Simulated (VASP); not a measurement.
# Zr (P6_3/mmc) in VASP: notebook

Runs on Zr. Level: PBEsol. Tasks: single point.

All numbers are computed with VASP 6.6.1; they aren't measurements. Logs are shortened: lines on timing, memory, paths and dates and some standing lists are left out, and cuts for length are marked.

**1. The cell of the first run**

It takes space group P6_3/mmc (No. 194, hexagonal). Conventional cell: a = 3.315 Å, b = 3.315 Å, c = 4.948 Å, α = 90.00°, β = 90.00°, γ = 120.00°. Within 4.1 Å of Zr (site symmetry -6m2) lie 12 Zr at 3.13 to 3.32 Å.

**2. Single point, PBEsol**

INCAR reads:

```
ALGO = Normal
EDIFF = 1E-6
ENCUT = 500
GGA = PS
GGA_COMPAT = F
ISIF = 2
ISMEAR = 0
LASPH = T
LCHARG = F
LREAL = F
LWAVE = F
NBANDS = 19
NELM = 120
PREC = Accurate
SIGMA = 0.1
```

KPOINTS reads:

```
k-points
0
Gamma
  12 12 7
```

POSCAR reads:

```
Zr
1.0
    3.3151761857      0.0000000000      0.0000000000
   -1.6575880928      2.8710267948      0.0000000000
    0.0000000000      0.0000000000      4.9483672959
Zr
2
Direct
    0.3333333333      0.6666666667      0.2500000000
    0.6666666667      0.3333333333      0.7500000000
```

Potentials or basis: VASP PAW PBE potentials, release 64 (Zr_sv).

Launch:

```bash
$ cat potpaw_PBE.64/Zr_sv/POTCAR > POTCAR
$ mpirun -np 1 vasp_std > vasp.out
```

OUTCAR:

```text
EDIFF = 1E-6
   ENCUT = 500
   GGA = PS
   ISIF = 2
   ISMEAR = 0
   LASPH = T
   LREAL = F
   NELM = 120
   PREC = Accurate

 ion  position               nearest neighbor table
   1  0.333  0.667  0.250-   2 3.13   2 3.13   2 3.13   2 3.13   2 3.13   2 3.13
   2  0.667  0.333  0.750-   1 3.13   1 3.13   1 3.13   1 3.13   1 3.13   1 3.13

  LATTYP: Found a hexagonal cell.
 ALAT       =     3.3151761857
 C/A-ratio  =     1.4926408187

  Lattice vectors:

 A1 = (   3.3151761857,   0.0000000000,   0.0000000000)
 A2 = (  -1.6575880928,   2.8710267948,   0.0000000000)
 A3 = (   0.0000000000,   0.0000000000,   4.9483672959)

Analysis of symmetry for initial positions (statically):
=====================================================================
 Subroutine PRICEL returns:
 Original cell was already a primitive cell.

 Routine SETGRP: Setting up the symmetry group for a
 hexagonal supercell.

 Subroutine GETGRP returns: Found 24 space group operations
 (whereof 12 operations were pure point group operations)
 out of a pool of 24 trial point group operations.

The static configuration has the point symmetry D_3d.
 The point group associated with its full space group is D_6h.

Analysis of symmetry for dynamics (positions and initial velocities):
=====================================================================
 Subroutine PRICEL returns:
 Original cell was already a primitive cell.

 Routine SETGRP: Setting up the symmetry group for a
 hexagonal supercell.

 Subroutine GETGRP returns: Found 24 space group operations
 (whereof 12 operations were pure point group operations)
 out of a pool of 24 trial point group operations.

The dynamic configuration has the point symmetry D_3d.
 The point group associated with its full space group is D_6h.

 Subroutine INISYM returns: Found 24 space group operations
 (whereof 12 operations are pure point group operations),
 and found     1 'primitive' translations

----------------------------------------------------------------------------------------

                                     Primitive cell

  volume of cell :      47.0984

  direct lattice vectors                    reciprocal lattice vectors
     3.315176186  0.000000000  0.000000000     0.301643093  0.174153721  0.000000000
    -1.657588093  2.871026795  0.000000000     0.000000000  0.348307442  0.000000000
     0.000000000  0.000000000  4.948367296     0.000000000  0.000000000  0.202086858

  length of vectors
     3.315176186  3.315176186  4.948367296     0.348307442  0.348307442  0.202086858

  position of ions in fractional coordinates (direct lattice)
     0.333333333  0.666666667  0.250000000
     0.666666667  0.333333333  0.750000000

  ion indices of the primitive-cell ions
   primitive index   ion index
                 1           1
                 2           2

----------------------------------------------------------------------------------------

 KPOINTS: k-points

Automatic generation of k-mesh.
 Grid dimensions read from file:
 generate k-points for:   12   12    7

 Generating k-lattice:

  Cartesian coordinates                     Fractional coordinates (reciprocal lattice)
     0.025136924  0.014512810  0.000000000     0.083333333  0.000000000  0.000000000
     0.000000000  0.029025620  0.000000000     0.000000000  0.083333333  0.000000000
     0.000000000  0.000000000  0.028869551     0.000000000  0.000000000  0.142857143

  Length of vectors
     0.029025620  0.029025620  0.028869551

  Shift w.r.t. Gamma in fractional coordinates (k-lattice)
     0.000000000  0.000000000  0.000000000

 Subroutine IBZKPT returns following result:
 ===========================================

 Found     76 irreducible k-points:

 Following reciprocal coordinates:
            Coordinates               Weight
  0.000000  0.000000  0.000000      1.000000
  0.083333  0.000000  0.000000      6.000000
  0.166667  0.000000  0.000000      6.000000
  0.250000  0.000000  0.000000      6.000000
  0.333333  0.000000  0.000000      6.000000
  0.416667 -0.000000  0.000000      6.000000
[... 16 lines left out ...]
  0.250000  0.000000  0.142857     12.000000
  0.333333  0.000000  0.142857     12.000000
 [... further k-points ...]
   k-points           NKPTS =     76   k-points in BZ     NKDIM =     76   number of bands    NBANDS=     19
   number of dos      NEDOS =    301   number of ions     NIONS =      2
   total plane-waves  NPLWV =  20736
   dimension x,y,z NGX =    24 NGY =   24 NGZ =   36
   dimension x,y,z NGXF=    48 NGYF=   48 NGZF=   72
   ions per type =               2
   NGX,Y,Z   is equivalent  to a cutoff of  12.04, 12.04, 12.09 a.u.
   NGXF,Y,Z  is equivalent  to a cutoff of  24.07, 24.07, 24.19 a.u.
 SYSTEM =  unknown system
   PREC   = accura    normal or accurate (medium, high low for compatibility)
   ISTART =      0    job   : 0-new  1-cont  2-samecut
   ICHARG =      2    charge: 1-file 2-atom 10-const
   ISPIN  =      1    spin polarized calculation?
   LNONCOLLINEAR =      F non collinear calculations
   LSORBIT =      F    spin-orbit coupling
   LASPH  =      T    aspherical Exc in radial PAW
   ENCUT  =  500.0 eV  36.75 Ry    6.06 a.u.   6.04  6.04  9.02*2*pi/ulx,y,z
   NELM   =    120;   NELMIN=  2; NELMDL= -5     # of ELM steps
   EDIFF  = 0.1E-05   stopping-criterion for ELM
   LREAL  =      F    real-space projection
   EDIFFG = 0.1E-04   stopping-criterion for IOM
   NSW    =      0    number of steps for IOM
   IBRION =     -1    ionic relax: 0-MD 1-quasi-New 2-CG
   NFREE  =      0    steps in history (QN), initial steepest desc. (CG)
   ISIF   =      2    stress and relaxation
   ISYM   =      2    0-nonsym 1-usesym 2-fastsym
   POTIM  = 0.5000    time-step for ionic-motion
   TEBEG  =    0.0;   TEEND  =   0.0 temperature during run
   PSTRESS=    0.0 pullay stress
   NELECT =      24.0000    total number of electrons
   NUPDOWN=      -1.0000    fix difference up-down
   EMIN   =  10.00;   EMAX   =-10.00  energy-range for DOS
   EFERMI =   0.00;   METHOD = LEGACY
   ISMEAR =     0;   SIGMA  =   0.10  broadening in eV -4-tet -1-fermi 0-gaus
   EFERMI_NEDOS =   21; number of points for ismear=-14 and -15
   IALGO  =     38    algorithm
   IMIX   =      4    mixing-type and parameters
     AMIX     =   0.40;   BMIX     =  1.00
     AMIX_MAG =   1.60;   BMIX_MAG =  1.00
  volume/ion in A,a.u.               =      23.55       158.92
  Fermi-wavevector in a.u.,A,eV,Ry     =   1.307605  2.471016 23.263669  1.709831
  Thomas-Fermi vector in A             =   2.438329
   LORBIT       =      0    0 simple, 1 ext, 2 COOP (PROOUT), +10 PAW based schemes
   GGA     = PS    functional components
   LHFCALC =     F    Hartree Fock is set to
   AEXX    =    0.0000 exact exchange contribution
   IVDW    =     0    specifies the selected vdW correction
   LEPSILON=     F    determine dielectric tensor
   LRPA    =     F    only Hartree local field effects (RPA)
 non-spin polarized calculation
 Gauss-broadening in eV      SIGMA  =   0.10
  energy-cutoff  :      500.00
  volume of cell :       47.10
 maximum number of plane-waves:      1221
   NGX = 13   NGY = 13   NGZ = 19

 number of electron      24.0000000 magnetization

 Free energy of the ion-electron system (eV)
  ---------------------------------------------------
  ext. energy  EPLUGINS =         0.00000000
  ---------------------------------------------------
  free energy    TOTEN  =       -18.09633310 eV

  energy without entropy =      -18.08654406  energy(sigma->0) =      -18.09143858

 E-fermi :   8.7614     XC(G=0): -11.1475

 val. band max:        8.7175228258   @ k =   0.3333   0.3333   0.4286
 cond. band min:       8.7727194257   @ k =   0.4167   0.1667   0.2857
 fundamental gap:      0.0551965999
 Fermi energy:         8.7614229438

 k-point     1 :       0.0000    0.0000    0.0000
  band No.  band energies     occupation
      1     -40.0493      2.00000
      2     -39.8614      2.00000
      3     -18.6457      2.00000
      4     -17.7998      2.00000
      5     -17.7998      2.00000
      6     -17.6089      2.00000
[... 11 lines left out ...]
     18      10.4250      0.00000
     19      13.0488      0.00000

 k-point     2 :       0.0833    0.0000    0.0000
  band No.  band energies     occupation
      1     -40.0424      2.00000
      2     -39.8602      2.00000
      3     -18.6249      2.00000
      4     -17.8364      2.00000
      5     -17.8139      2.00000
      6     -17.6481      2.00000
[... 11 lines left out ...]
     18      10.5680      0.00000
     19      13.1891      0.00000

 k-point     3 :       0.1667    0.0000    0.0000
  band No.  band energies     occupation
      1     -40.0229      2.00000
      2     -39.8571      2.00000
      3     -18.5648      2.00000
      4     -17.9369      2.00000
      5     -17.8509      2.00000
      6     -17.7524      2.00000
[... 11 lines left out ...]
     18      11.0656      0.00000
     19      13.4969      0.00000

 k-point     4 :       0.2500    0.0000    0.0000
  band No.  band energies     occupation
      1     -39.9947      2.00000
      2     -39.8545      2.00000
      3     -18.4733      2.00000
      4     -18.0750      2.00000
      5     -17.8987      2.00000
      6     -17.8884      2.00000
[... 11 lines left out ...]
     18      11.6823      0.00000
     19      13.8073      0.00000

 k-point     5 :       0.3333    0.0000    0.0000
  band No.  band energies     occupation
      1     -39.9633      2.00000
      2     -39.8549      2.00000
      3     -18.3637      2.00000
      4     -18.2136      2.00000
      5     -18.0178      2.00000
      6     -17.9442      2.00000
[... 11 lines left out ...]
     18      12.4855      0.00000
     19      14.0387      0.00000

 k-point     6 :       0.4167   -0.0000    0.0000
  band No.  band energies     occupation
      1     -39.9363      2.00000
      2     -39.8592      2.00000
      3     -18.3151      2.00000
      4     -18.2595      2.00000
      5     -18.1090      2.00000
      6     -17.9765      2.00000
[... 11 lines left out ...]
     18      13.5554      0.00000
     19      14.1727      0.00000

 k-point     7 :       0.5000    0.0000    0.0000
  band No.  band energies     occupation
      1     -39.9244      2.00000
      2     -39.8627      2.00000
      3     -18.3522      2.00000
      4     -18.2096      2.00000
      5     -18.1418      2.00000
      6     -17.9881      2.00000
[... 11 lines left out ...]
     18      14.2158      0.00000
     19      14.7263      0.00000

 k-point     8 :       0.0833    0.0833    0.0000
  band No.  band energies     occupation
      1     -40.0292      2.00000
      2     -39.8580      2.00000
      3     -18.5844      2.00000
      4     -17.8968      2.00000
      5     -17.8523      2.00000
      6     -17.7099      2.00000
[... 256 lines left out ...]
 k-point    20 :       0.0000    0.0000    0.1429
  band No.  band energies     occupation
      1     -40.0402      2.00000
      2     -39.8709      2.00000
      3     -18.5948      2.00000
      4     -17.7904      2.00000
      5     -17.7904      2.00000
      6     -17.6185      2.00000
[... 11 lines left out ...]
     18      10.7635      0.00000
     19      13.1649      0.00000

 k-point    21 :       0.0833    0.0000    0.1429
  band No.  band energies     occupation
      1     -40.0335      2.00000
      2     -39.8693      2.00000
      3     -18.5773      2.00000
      4     -17.8252      2.00000
      5     -17.8040      2.00000
      6     -17.6822      2.00000
[... 11 lines left out ...]
     18      10.8883      0.00000
     19      13.2785      0.00000

 k-point    22 :       0.1667    0.0000    0.1429
  band No.  band energies     occupation
      1     -40.0148      2.00000
      2     -39.8655      2.00000
      3     -18.5283      2.00000
      4     -17.9199      2.00000
      5     -17.8397      2.00000
      6     -17.7990      2.00000
[... 11 lines left out ...]
     18      11.2522      0.00000
     19      13.5227      0.00000

 k-point    23 :       0.2500    0.0000    0.1429
  band No.  band energies     occupation
      1     -39.9878      2.00000
      2     -39.8615      2.00000
      3     -18.4604      2.00000
      4     -18.0451      2.00000
      5     -17.9373      2.00000
      6     -17.8860      2.00000
[... 11 lines left out ...]
     18      11.7683      0.00000
     19      13.7558      0.00000

 k-point    24 :       0.3333    0.0000    0.1429
  band No.  band energies     occupation
      1     -39.9580      2.00000
      2     -39.8603      2.00000
      3     -18.4062      2.00000
      4     -18.1489      2.00000
      5     -18.0597      2.00000
      6     -17.9303      2.00000
[... 11 lines left out ...]
     18      12.4797      0.00000
     19      13.9091      0.00000

 [... further k-points ...]

------------------------ aborting loop because EDIFF is reached ----------------------------------------

  FORCE on cell =-STRESS in cart. coord.  units (eV):
  Direction    XX          YY          ZZ          XY          YZ          ZX
  --------------------------------------------------------------------------------------
  -------------------------------------------------------------------------------------
  Total       -1.6990934     -1.6990934      0.0204626     -0.0000000     -0.0000000      0.0000000
  in kB      -57.7992301    -57.7992301      0.6960918     -0.0000000     -0.0000000      0.0000000
  external PRESSURE =     -38.3007895 kB  Pullay stress =       0.0000000 kB

 VOLUME and BASIS-vectors are now :
 -----------------------------------------------------------------------------
  energy-cutoff  :      500.00
  volume of cell :       47.10
      direct lattice vectors                 reciprocal lattice vectors
     3.315176186  0.000000000  0.000000000     0.301643093  0.174153721  0.000000000
    -1.657588093  2.871026795  0.000000000     0.000000000  0.348307442  0.000000000
     0.000000000  0.000000000  4.948367296     0.000000000  0.000000000  0.202086858

 POSITION                                       TOTAL-FORCE (eV/Angst)
 -----------------------------------------------------------------------------------
     -0.00000      1.91402      1.23709         0.000000     -0.000000      0.000000
      1.65759      0.95701      3.71128        -0.000000      0.000000      0.000000
 -----------------------------------------------------------------------------------
    total drift:                               -0.000000      0.000000     -0.000000

  FREE ENERGIE OF THE ION-ELECTRON SYSTEM (eV)
  ---------------------------------------------------
  free  energy   TOTEN  =       -18.0963331018 eV

  energy  without entropy=      -18.0865440618  energy(sigma->0) =      -18.09143858
```

It took 30 s on 1 thread of Intel Xeon 8481C, shared host; peak memory 0.19 GiB.

What came out:

```
Free energy            : -18.0963 eV
Pressure               : -3.8 GPa
Band gap on the k mesh : zero (bands 12 and 13 overlap by 1.20 eV)
```

Stress tensor (GPa, compression positive):
```
-5.78  0.00  0.00
 0.00 -5.78  0.00
 0.00  0.00  0.07
```

Caveat: the stress differs along the axes, from -6 to 0 GPa; the PAW data sets were made with another functional, which shifts forces and pressure a little.

**3. Single point, PBEsol**

This run uses another cell than the first one, of 23.20 Å³/atom.

INCAR reads:

```
ALGO     = Normal         # electronic algorithm
EDIFF    = 1E-6           # SCF threshold, eV
ENCUT    = 500            # plane-wave cutoff, eV
GGA      = PS             # functional
GGA_COMPAT= F            
ISIF     = 2              # what is computed and relaxed
ISMEAR   = 0              # smearing method
LASPH    = T              # aspherical terms in the spheres
LCHARG   = T              # write CHGCAR
LELF     = T              # ELF
LREAL    = F              # projectors in reciprocal space
LVHAR    = T            
LWAVE    = F              # write WAVECAR
NBANDS   = 19             # bands
NELM     = 120            # most SCF steps
PREC     = Accurate       # precision mode
SIGMA    = 0.1            # smearing width, eV
```

KPOINTS is that of step 2.

Changes to POSCAR since step 2:

```diff
@@ -4,3 +4,3 @@
    -1.6575880928      2.8710267948      0.0000000000
-    0.0000000000      0.0000000000      4.9483672959
+    0.0000000000      0.0000000000      4.8745576714
 Zr
```

Potentials or basis: VASP PAW PBE potentials, release 64 (Zr_sv).

Launch:

```bash
$ cat potpaw_PBE.64/Zr_sv/POTCAR > POTCAR
$ mpirun -np 1 vasp_std > vasp.out
```

Run time: 29 s. Hardware: 1 thread of Intel Xeon 8481C, shared host; peak memory 0.19 GiB.

Results (log left out):

```
Free energy            : -18.0904 eV
Pressure               : -2.4 GPa
Band gap on the k mesh : zero (bands 12 and 13 overlap by 1.18 eV)
```

Stress tensor (GPa, compression positive):
```
-4.82  0.00  0.00
 0.00 -4.82  0.00
 0.00  0.00  2.52
```

Levels at points of the mesh, in eV from the Fermi level:
```
           k point  band 10  band 11  band 12  band 13  band 14  band 15
(0.00, 0.00, 0.00)    -3.07     0.67     0.67     1.55     1.55     1.56
(0.50, 0.00, 0.00)    -2.58    -2.04    -0.48     0.02     1.19     1.86
```

Caveat: the stress differs along the axes, from -5 to 3 GPa; the PAW data sets were made with another functional, which shifts forces and pressure a little.

The gap in the log of VASP goes by the Fermi energy; the results here count the filled bands.